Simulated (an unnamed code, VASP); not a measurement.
**Two plane-wave programs on ZnIr2O4**

```
Zn Ir O
1.0
     0.00000    4.33454    4.33454
     4.33454    0.00000    4.33454
     4.33454    4.33454    0.00000
Zn Ir O
2 4 8
Direct
  0.75000 0.75000 0.75000
  0.50000 0.50000 0.50000
  0.12500 0.12500 0.62500
  0.12500 0.62500 0.12500
  0.62500 0.12500 0.12500
  0.12500 0.12500 0.12500
  0.36411 0.36411 0.90767
  0.36411 0.90767 0.36411
  0.90767 0.36411 0.36411
  0.36411 0.36411 0.36411
  0.88589 0.88589 0.34233
  0.88589 0.34233 0.88589
  0.34233 0.88589 0.88589
  0.88589 0.88589 0.88589
```

Alike in both runs: functional PBE; dispersion D3(BJ); k mesh 8 × 8 × 8; occupations gaussian, width 0.02 eV; no spin polarisation.

The unnamed code relaxed the structure, and its values are those at the end. VASP's run is a single point on that final structure, the one shown.

|  | VASP | unnamed code |
| --- | --- | --- |
| version | VASP 6.6.1 | unnamed code |
| potentials or method | VASP PAW PBE potentials, release 64 (Zn, Ir, O) | scalar-relativistic, plane waves, PAW |
| plane-wave cutoff (eV) | 520 | 420 |
| valence electrons in the cell | 108 | 140 |

```csv
,VASP,unnamed code,unnamed code less VASP
gap on the k mesh at the Fermi level (eV),0.58,0.57,-0.012
least direct gap on the mesh (eV),0.66,0.64,-0.023
pressure (GPa),1.6,0.0,-1.57
rms of the force components (eV/Å),0.039,0.000,-0.0388
```

VASP's potentials hold 108 valence electrons a cell and the unnamed code's 140, so a difference there can come from the potentials and not from the codes.

Spin-orbit coupling is off throughout.

Time and hardware:

|  | unnamed code | VASP |
| --- | --- | --- |
| wall time | 53 s | not given |
| run on | 4 threads | 1 core |
| processor | Arm Neoverse V1 | Intel Xeon Platinum 8259CL (Skylake/Cascade Lake) |
| launch command | `dft run input.yaml --threads 4 --pin off --max-ram 10240MiB --backend cpu --events-out ev --progress --plain --runs-dir out` | `mpirun -np 1 vasp_std > vasp.out` |

Each run was timed once on a shared host, so it is rough. The unnamed code's time covers its whole relaxation, of 7 steps. The unnamed code was a development build. These times show the scale of the cost.
